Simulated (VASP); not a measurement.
# Te (P3_121) in VASP: further runs

Te is run at these levels: PBE+D4, PBE; tasks: relaxation of cell and atoms, single point.

Program: VASP 6.6.1. These are calculated values, not measurements. Logs are shortened: lines on timing, memory, paths and dates and some standing lists are left out, and cuts for length are marked.

## (1) The cell of the first run

The structure is trigonal, space group P3_121 (No. 152). Conventional cell: a = 4.454 Å, b = 4.454 Å, c = 5.924 Å, α = 90.00°, β = 90.00°, γ = 120.00°. Within 3.8 Å of Te (site symmetry 2) lie 6 Te at 2.86 to 3.47 Å.

## (2) Relaxation of cell and atoms, PBE+D4

Contents of INCAR:

```
PREC = Accurate
ENCUT = 600
EDIFF = 1E-6
ISMEAR = -1
SIGMA = 0.05
LREAL = False
LASPH = True
NELM = 60
ALGO = Normal
ISIF = 3
LWAVE = False
LCHARG = False
GGA = PE
IVDW = 13
IBRION = 2
NSW = 60
EDIFFG = -0.01
```

Contents of KPOINTS:

```
regular mesh
0
Gamma
  7 7 5
```

Contents of POSCAR:

```
Te
1.0
    4.4540000000      0.0000000000      0.0000000000
   -2.2270000000      3.8572771485      0.0000000000
    0.0000000000      0.0000000000      5.9240000000
Te
3
Direct
    0.7310000000      0.7310000000      0.0000000000
    0.0000000000      0.2690000000      0.6666666667
    0.2690000000      0.0000000000      0.3333333333
```

Potentials or basis: VASP PAW PBE potentials, release 64 (Te).

On the command line:

```console
$ cat potpaw_PBE.64/Te/POTCAR > POTCAR
$ mpirun -np 1 vasp_std > vasp.out
```

OUTCAR:

```text
PREC = Accurate
   ENCUT = 600
   EDIFF = 1E-6
   ISMEAR = -1
   LREAL = False
   LASPH = True
   NELM = 60
   ISIF = 3
   GGA = PE
   IVDW = 13
   IBRION = 2
   NSW = 60
   EDIFFG = -0.01

 ion  position               nearest neighbor table
   1  0.731  0.731  0.000-   3 2.86   2 2.86   3 3.47   2 3.47   2 3.47   3 3.47
   2  0.000  0.269  0.667-   1 2.86   3 2.86   1 3.47   1 3.47   3 3.47   3 3.47
   3  0.269  0.000  0.333-   1 2.86   2 2.86   1 3.47   1 3.47   2 3.47   2 3.47

  LATTYP: Found a hexagonal cell.
 ALAT       =     4.4540000000
 C/A-ratio  =     1.3300404131

  Lattice vectors:

 A1 = (   4.4540000000,   0.0000000000,   0.0000000000)
 A2 = (  -2.2270000000,   3.8572771485,   0.0000000000)
 A3 = (   0.0000000000,   0.0000000000,   5.9240000000)

Analysis of symmetry for initial positions (statically):
=====================================================================
 Subroutine PRICEL returns:
 Original cell was already a primitive cell.

 Routine SETGRP: Setting up the symmetry group for a
 hexagonal supercell.

 Subroutine GETGRP returns: Found  6 space group operations
 (whereof  2 operations were pure point group operations)
 out of a pool of 24 trial point group operations.

The static configuration has the point symmetry C_2 .
 The point group associated with its full space group is D_3 .

Analysis of symmetry for dynamics (positions and initial velocities):
=====================================================================
 Subroutine PRICEL returns:
 Original cell was already a primitive cell.

 Routine SETGRP: Setting up the symmetry group for a
 hexagonal supercell.

 Subroutine GETGRP returns: Found  6 space group operations
 (whereof  2 operations were pure point group operations)
 out of a pool of 24 trial point group operations.

The dynamic configuration has the point symmetry C_2 .
 The point group associated with its full space group is D_3 .

 Subroutine INISYM returns: Found  6 space group operations
 (whereof  2 operations are pure point group operations),
 and found     1 'primitive' translations

----------------------------------------------------------------------------------------

                                     Primitive cell

  volume of cell :     101.7762

  direct lattice vectors                    reciprocal lattice vectors
     4.454000000  0.000000000  0.000000000     0.224517288  0.129625117  0.000000000
    -2.227000000  3.857277149  0.000000000     0.000000000  0.259250233  0.000000000
     0.000000000  0.000000000  5.924000000     0.000000000  0.000000000  0.168804862

  length of vectors
     4.454000000  4.454000000  5.924000000     0.259250233  0.259250233  0.168804862

  position of ions in fractional coordinates (direct lattice)
     0.731000000  0.731000000  0.000000000
     0.000000000  0.269000000  0.666666667
     0.269000000  0.000000000  0.333333333

  ion indices of the primitive-cell ions
   primitive index   ion index
                 1           1
                 2           2
                 3           3

----------------------------------------------------------------------------------------

 KPOINTS: regular mesh

Automatic generation of k-mesh.
 Grid dimensions read from file:
 generate k-points for:    7    7    5

 Generating k-lattice:

  Cartesian coordinates                     Fractional coordinates (reciprocal lattice)
     0.032073898  0.018517874  0.000000000     0.142857143  0.000000000  0.000000000
     0.000000000  0.037035748  0.000000000     0.000000000  0.142857143  0.000000000
     0.000000000  0.000000000  0.033760972     0.000000000  0.000000000  0.200000000

  Length of vectors
     0.037035748  0.037035748  0.033760972

  Shift w.r.t. Gamma in fractional coordinates (k-lattice)
     0.000000000  0.000000000  0.000000000

 Subroutine IBZKPT returns following result:
 ===========================================

 Found     32 irreducible k-points:

 Following reciprocal coordinates:
            Coordinates               Weight
  0.000000  0.000000  0.000000      1.000000
  0.142857  0.000000  0.000000      6.000000
  0.285714  0.000000  0.000000      6.000000
  0.428571  0.000000  0.000000      6.000000
  0.142857  0.142857  0.000000      6.000000
  0.285714  0.142857  0.000000     12.000000
[... 16 lines left out ...]
  0.000000  0.142857  0.400000      6.000000
  0.285714  0.000000  0.400000      6.000000
 [... further k-points ...]
   k-points           NKPTS =     32   k-points in BZ     NKDIM =     32   number of bands    NBANDS=     13
   number of dos      NEDOS =    301   number of ions     NIONS =      3
   total plane-waves  NPLWV =  62208
   dimension x,y,z NGX =    36 NGY =   36 NGZ =   48
   dimension x,y,z NGXF=    72 NGYF=   72 NGZF=   96
   ions per type =               3
   NGX,Y,Z   is equivalent  to a cutoff of  13.44, 13.44, 13.47 a.u.
   NGXF,Y,Z  is equivalent  to a cutoff of  26.87, 26.87, 26.94 a.u.
 SYSTEM =  unknown system
   PREC   = accura    normal or accurate (medium, high low for compatibility)
   ISTART =      0    job   : 0-new  1-cont  2-samecut
   ICHARG =      2    charge: 1-file 2-atom 10-const
   ISPIN  =      1    spin polarized calculation?
   LNONCOLLINEAR =      F non collinear calculations
   LSORBIT =      F    spin-orbit coupling
   LASPH  =      T    aspherical Exc in radial PAW
   ENCUT  =  600.0 eV  44.10 Ry    6.64 a.u.   8.90  8.90 11.83*2*pi/ulx,y,z
   NELM   =     60;   NELMIN=  2; NELMDL= -5     # of ELM steps
   EDIFF  = 0.1E-05   stopping-criterion for ELM
   LREAL  =      F    real-space projection
   EDIFFG = -.1E-01   stopping-criterion for IOM
   NSW    =     60    number of steps for IOM
   IBRION =      2    ionic relax: 0-MD 1-quasi-New 2-CG
   NFREE  =      1    steps in history (QN), initial steepest desc. (CG)
   ISIF   =      3    stress and relaxation
   ISYM   =      2    0-nonsym 1-usesym 2-fastsym
   POTIM  = 0.5000    time-step for ionic-motion
   TEBEG  =    0.0;   TEEND  =   0.0 temperature during run
   PSTRESS=    0.0 pullay stress
   NELECT =      18.0000    total number of electrons
   NUPDOWN=      -1.0000    fix difference up-down
   EMIN   =  10.00;   EMAX   =-10.00  energy-range for DOS
   EFERMI =   0.00;   METHOD = LEGACY
   ISMEAR =    -1;   SIGMA  =   0.05  broadening in eV -4-tet -1-fermi 0-gaus
   EFERMI_NEDOS =   21; number of points for ismear=-14 and -15
   IALGO  =     38    algorithm
   IMIX   =      4    mixing-type and parameters
     AMIX     =   0.40;   BMIX     =  1.00
     AMIX_MAG =   1.60;   BMIX_MAG =  1.00
  volume/ion in A,a.u.               =      33.93       228.94
  Fermi-wavevector in a.u.,A,eV,Ry     =   0.918933  1.736531 11.489263  0.844437
  Thomas-Fermi vector in A             =   2.044070
   LORBIT       =      0    0 simple, 1 ext, 2 COOP (PROOUT), +10 PAW based schemes
   GGA     = PE    functional components
   LHFCALC =     F    Hartree Fock is set to
   AEXX    =    0.0000 exact exchange contribution
   IVDW    =    13    specifies the selected vdW correction
   LEPSILON=     F    determine dielectric tensor
   LRPA    =     F    only Hartree local field effects (RPA)
 conjugate gradient relaxation of ions
 non-spin polarized calculation
  energy-cutoff  :      600.00
  volume of cell :      101.78
 maximum number of plane-waves:      3412
   NGX = 17   NGY = 17   NGZ = 23

--------------------------------------- Ionic step        1  -------------------------------------------

 number of electron      17.9999999 magnetization

 Free energy of the ion-electron system (eV)
  ---------------------------------------------------
  ext. energy  EPLUGINS =         0.00000000
  ---------------------------------------------------
  free energy    TOTEN  =        -9.41712616 eV

  energy without entropy =       -9.41703518  energy(sigma->0) =       -9.41708067

------------------------ aborting loop because EDIFF is reached ----------------------------------------

  DFT-D4 for vdW energy calculation

  Edisp (eV):   -1.42067

  FORCE on cell =-STRESS in cart. coord.  units (eV):
  Direction    XX          YY          ZZ          XY          YZ          ZX
  --------------------------------------------------------------------------------------
  -------------------------------------------------------------------------------------
  Total      -0.61789    -0.61789    -0.31651     0.00000     0.00000     0.00000
  in kB      -9.72686    -9.72686    -4.98253     0.00000     0.00000     0.00000
  external pressure =       -8.15 kB  Pullay stress =        0.00 kB
[... 100 lines left out ...]
  FREE ENERGIE OF THE ION-ELECTRON SYSTEM (eV)
  ---------------------------------------------------
  free  energy   TOTEN  =       -10.8500906313 eV

  energy  without entropy=      -10.8499775503  energy(sigma->0) =      -10.85003409

[... ionic steps 4 to 11 ...]

--------------------------------------- Ionic step       12  -------------------------------------------

 number of electron      17.9999999 magnetization

------------------------ aborting loop because EDIFF is reached ----------------------------------------

  DFT-D4 for vdW energy calculation

  Edisp (eV):   -1.50440
[... 71 lines left out ...]
  energy  without entropy=      -10.8757730052  energy(sigma->0) =      -10.87591322

--------------------------------------- Ionic step       14  -------------------------------------------

 number of electron      17.9999999 magnetization

 Free energy of the ion-electron system (eV)
  ---------------------------------------------------
  ext. energy  EPLUGINS =         0.00000000
  ---------------------------------------------------
  free energy    TOTEN  =        -9.37222462 eV

  energy without entropy =       -9.37190671  energy(sigma->0) =       -9.37206567

 E-fermi :   6.7704     XC(G=0):  -9.3500

 val. band max:        6.5013510390   @ k =   0.2857   0.2857   0.4000
 cond. band min:       6.9915471515   @ k =   0.0000   0.0000   0.4000
 fundamental gap:      0.4901961125
 Fermi energy:         6.7703750110

 k-point     1 :       0.0000    0.0000    0.0000
  band No.  band energies     occupation
      1      -7.1988      2.00000
      2      -3.8216      2.00000
      3      -3.8216      2.00000
      4       3.7602      2.00000
      5       4.1099      2.00000
      6       4.1099      2.00000
      7       4.9220      2.00000
      8       4.9220      2.00000
      9       5.5483      2.00000
     10       7.6905      0.00000
     11       7.6905      0.00000
     12       8.3890      0.00000
     13      11.5612      0.00000
[... 353 lines left out ...]
 k-point    24 :       0.2857    0.0000    0.4000
  band No.  band energies     occupation
      1      -6.0905      2.00000
      2      -5.3882      2.00000
      3      -2.8017      2.00000
      4       2.0552      2.00000
      5       3.1915      2.00000
      6       3.3660      2.00000
      7       4.1484      2.00000
      8       4.2552      2.00000
      9       4.7540      2.00000
     10       8.3806      0.00000
     11       8.9647      0.00000
     12       9.3517      0.00000
     13      11.2264      0.00000

 [... further k-points ...]

------------------------ aborting loop because EDIFF is reached ----------------------------------------

  DFT-D4 for vdW energy calculation

  Edisp (eV):   -1.50400

  FORCE on cell =-STRESS in cart. coord.  units (eV):
  Direction    XX          YY          ZZ          XY          YZ          ZX
  --------------------------------------------------------------------------------------
  -------------------------------------------------------------------------------------
  Total      -0.01437    -0.01437     0.00328     0.00000     0.00000    -0.00000
  in kB      -0.23937    -0.23937     0.05459     0.00000     0.00000    -0.00000
  external pressure =       -0.14 kB  Pullay stress =        0.00 kB
[... 18 lines left out ...]
  FREE ENERGIE OF THE ION-ELECTRON SYSTEM (eV)
  ---------------------------------------------------
  free  energy   TOTEN  =       -10.8762287833 eV

  energy  without entropy=      -10.8759108709  energy(sigma->0) =      -10.87606983

 reached required accuracy - stopping structural energy minimisation
```

Wall time 3.1 min (1 thread of Intel Xeon Platinum 8488C (Sapphire Rapids), shared host); peak memory 0.27 GiB.

What came out:

```yaml
Free_energy: -10.8762 eV
Relaxed_volume: 32.07 Å³/atom
Relaxed_cell: a = 4.315 Å, b = 4.315 Å, c = 5.965 Å, α = 90.00°, β = 90.00°, γ = 120.00°
Space_group_after_relaxing_to_0.1_Å: P3_121 (No. 152)
Energy_gained_by_relaxing: 12.8 meV/atom
Ionic_steps: 14
Pressure_after_relaxing: 0.0 GPa
Largest_force_after_relaxing: 0.009 eV/Å
Band_gap_on_the_k_mesh: 0.49 eV (least direct gap 0.62 eV)
Dispersion_energy_per_atom: -0.501 eV
```

Forces in eV/Å, atoms in the order of the input:
```
Te  -0.004 -0.008  0.000
Te  -0.004  0.008  0.000
Te   0.009  0.000  0.000
```

Step by step:
| step | energy change (eV) | largest force (eV/Å) | pressure (GPa) | volume (Å³) |
| --- | --- | --- | --- | --- |
| 1 | 0.0000 | 0.1650 | -0.81 | 101.78 |
| 2 | -0.0115 | 0.2423 | 0.17 | 99.26 |
| 3 | -0.0123 | 0.2692 | 0.55 | 98.37 |
| 4 | -0.0204 | 0.2234 | 0.49 | 97.85 |
| 5 | -0.0351 | 0.1036 | 0.39 | 96.28 |
| 6 | -0.0230 | 0.0693 | 0.64 | 93.11 |
| 7 | -0.0372 | 0.0499 | 0.42 | 95.37 |
| 8 | -0.0379 | 0.0081 | -0.20 | 96.51 |
| 9 | -0.0381 | 0.0215 | -0.01 | 96.14 |
| 10 | -0.0381 | 0.0208 | 0.00 | 96.16 |
| 11 | -0.0381 | 0.0144 | -0.11 | 96.33 |
| 12 | -0.0381 | 0.0199 | -0.03 | 96.19 |
| 13 | -0.0383 | 0.0171 | -0.03 | 96.19 |
| 14 | -0.0384 | 0.0087 | -0.01 | 96.21 |

Final structure:
```
CELL_PARAMETERS angstrom
4.31540 0.00000 0.00000
-2.15770 3.73725 0.00000
0.00000 0.00000 5.96544
ATOMIC_POSITIONS crystal
Te 0.71517 0.71517 0.00000
Te 0.00000 0.28483 0.66667
Te 0.28483 0.00000 0.33333
```

Levels at points of the mesh, in eV from the valence-band top:
| k point | band 7 | band 8 | band 9 | band 10 | band 11 | band 12 |
| --- | --- | --- | --- | --- | --- | --- |
| (0.00, 0.00, 0.00) | -1.58 | -1.58 | -0.95 | 1.19 | 1.19 | 1.89 |

Caveat: spin-orbit coupling is left out, which moves the levels of the heavy elements. As with any semilocal functional, this PBE gap is likely too small.

## (3) Single point, PBE

Contents of INCAR:

```
PREC = Accurate
ENCUT = 500
EDIFF = 1E-6
ISMEAR = 0
SIGMA = 0.01
LREAL = F
LASPH = T
NELM = 120
ALGO = Normal
ISIF = 2
LWAVE = F
LCHARG = T
GGA = PE
LELF = T
LVHAR = T
NBANDS = 16
GGA_COMPAT = F
```

Contents of KPOINTS:

```
Automatic mesh
0
Gamma
  6 6 4
```

POSCAR is that of step 2.

Potentials or basis: VASP PAW PBE potentials, release 64 (Te).

On the command line:

```console
$ cat potpaw_PBE.64/Te/POTCAR > POTCAR
$ mpirun -np 1 vasp_std > vasp.out
```

It took 22 s on 1 thread of Intel Xeon 8481C, shared host; peak memory 0.21 GiB.

The run converged. Its results:

| Quantity | Value |
| --- | --- |
| Free energy | -9.4122 eV |
| Pressure | 1.5 GPa |
| Largest force | 0.152 eV/Å |
| Band gap on the k mesh | 0.17 eV |

Forces on the atoms (eV/Å):
```
Te  -0.076 -0.131  0.000
Te  -0.076  0.131  0.000
Te   0.152  0.000  0.000
```

Stress tensor (GPa, compression positive):
```
1.35 0.00 0.00
0.00 1.35 0.00
0.00 0.00 1.72
```

Levels at points of the mesh, in eV from the valence-band top:
```
           k point  band 5  band 6  band 7  band 8  band 9  band 10  band 11  band 12  band 13  band 14
(0.00, 0.00, 0.00)   -2.75   -2.75   -1.68   -1.68   -0.85     1.01     1.01     1.60     4.96     4.96
(0.50, 0.00, 0.00)   -4.41   -3.59   -3.52   -1.03   -0.81     0.85     0.90     2.94     3.73     7.35
(0.00, 0.00, 0.50)   -2.67   -2.67   -1.33   -1.03   -1.03     0.47     0.48     0.48     4.01     5.23
(0.50, 0.00, 0.50)   -3.67   -3.63   -2.46   -2.12   -0.20     0.74     1.95     2.56     4.54     5.24
```

Caveat: spin-orbit coupling is left out, which moves the levels of the heavy elements. A k mesh can miss the band edges.

(Continued in part 2 of 2.)
